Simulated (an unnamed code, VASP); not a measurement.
# Two plane-wave programs on HfMnN2

```xyz
4
Lattice="2.7390 -2.7430 0.0000 2.7390 2.7430 0.0000 0.0000 0.0000 4.0420" Properties=species:S:1:pos:R:3 pbc="T T T"
Hf    2.7390    0.0000    0.0000
Mn    0.0000    0.0000    0.0000
N     1.3176    0.0000    0.0000
N     4.1603    0.0000    0.0000
```

Alike in both runs: task relaxation of cell and atoms; functional PBE; k mesh 4 × 4 × 4; occupations gaussian, width 0.1 eV; collinear spin.

```csv
,VASP,unnamed code
version,VASP 6.6.1,unnamed code
potentials or method,"VASP PAW PBE potentials, release 64 (Hf_pv, Mn_pv, N)","scalar-relativistic, plane waves, PAW"
plane-wave cutoff (eV),600,420
valence electrons in the cell,33,51
```

VASP gave:

- gap on the k mesh at the Fermi level, each at its own relaxed structure (eV): none
- net moment per atom (μB): 0.21
- size of the moment on the site where the two differ most (μB): 1.24
- relaxed volume (Å³/atom): 15.62
- relaxed length of the cell vector where the two differ most in proportion (Å): 4.638

What did the unnamed code give for the same quantities?

gap on the k mesh at the Fermi level, each at its own relaxed structure (eV): none; net moment per atom (μB): 0.21; size of the moment on the site where the two differ most (μB): 0.99; relaxed volume (Å³/atom): 15.76; relaxed length of the cell vector where the two differ most in proportion (Å): 4.664.

Site moments also hang on the region over which each program counts them. A gap of «none» marks a metal or a gap that the smearing closes. VASP's potentials hold 33 valence electrons a cell and the unnamed code's 51, so a difference there can come from the potentials and not from the codes. The unnamed code's warnings: magnetization residual over threshold, seeded moment not kept.

The k mesh is coarse, so the values compare programs but aren't converged. Neither program's run includes spin-orbit coupling.

Run times:

|  | VASP | unnamed code |
| --- | --- | --- |
| wall time | not given | 178 s |
| run on | 1 core | 1 thread |
| processor | virtual AMD Turin | Intel Xeon Platinum 8259CL (Skylake/Cascade Lake) |
| launch command | `mpirun -np 1 vasp_std > vasp.out` | `dft run input.yaml --threads 1 --pin off --max-ram 2560MiB --backend cpu --events-out ev --progress --plain --runs-dir out` |

Each time is that of a single run on a host shared with other jobs, which can slow it. The unnamed code's time covers its whole relaxation, of 17 steps. The unnamed code was a development build.
